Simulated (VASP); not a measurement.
Mg6ZrN: single point with PBE

Crystal: Mg6ZrN.

```xyz
8
Lattice="3.1808 0.0000 0.0000 -1.5904 2.7547 0.0000 0.0000 0.0000 18.6708" Properties=species:S:1:pos:R:3 pbc="T T T"
Mg    0.0000    1.8365    2.5119
Mg    0.0000    0.0000    5.2739
Mg    1.5904    0.9182   16.0400
Mg    0.0000    1.8365    8.0084
Mg    0.0000    0.0000   10.6724
Mg    0.0000    1.8365   13.3557
Zr    0.0000    0.0000    0.0263
N     1.5904    0.9182    1.3373
```

```
Program             : VASP 6.6.1
Task                : single point
Functional          : PBE
Potentials or basis : VASP PAW PBE potentials, release 64 (Mg, Zr_sv, N)
Cutoff              : 600 eV
k mesh              : 6 × 6 × 1
Occupations         : gaussian, width 0.2 eV
Spin                : no spin polarisation
```

```yaml
Pressure: -0.1 GPa
Largest_force: 0.038 eV/Å
Band_gap_on_the_k_mesh: zero (an odd number of electrons rules out a gap without spin polarisation)
```

Forces on the atoms (eV/Å):
```
Mg   0.000  0.000  0.036
Mg   0.000  0.000  0.000
Mg   0.000  0.000 -0.006
Mg   0.000  0.000  0.004
Mg   0.000  0.000  0.009
Mg   0.000  0.000 -0.010
Zr   0.000  0.000  0.005
N    0.000  0.000 -0.038
```

Stress tensor (GPa, compression positive):
```
-0.06  0.00  0.00
 0.00 -0.06  0.00
 0.00  0.00 -0.25
```

Levels at points of the mesh, in eV from the Fermi level:
| k point | band 12 | band 13 | band 14 | band 15 | band 16 | band 17 | band 18 | band 19 |
| --- | --- | --- | --- | --- | --- | --- | --- | --- |
| (0.00, 0.00, 0.00) | -2.98 | -2.98 | -1.82 | -0.81 | 1.13 | 1.81 | 2.01 | 2.01 |
| (0.50, 0.00, 0.00) | -1.50 | -1.34 | -0.63 | -0.39 | -0.14 | 0.01 | 0.95 | 1.08 |

It took 72 s on 1 thread of Intel(R) Xeon(R) Processor (Emerald Rapids) (shared host), peak memory 0.34 GiB.

Caveat: the k points lie up to 0.38 Å⁻¹ apart, too coarse for converged energies and pressures of a metal.
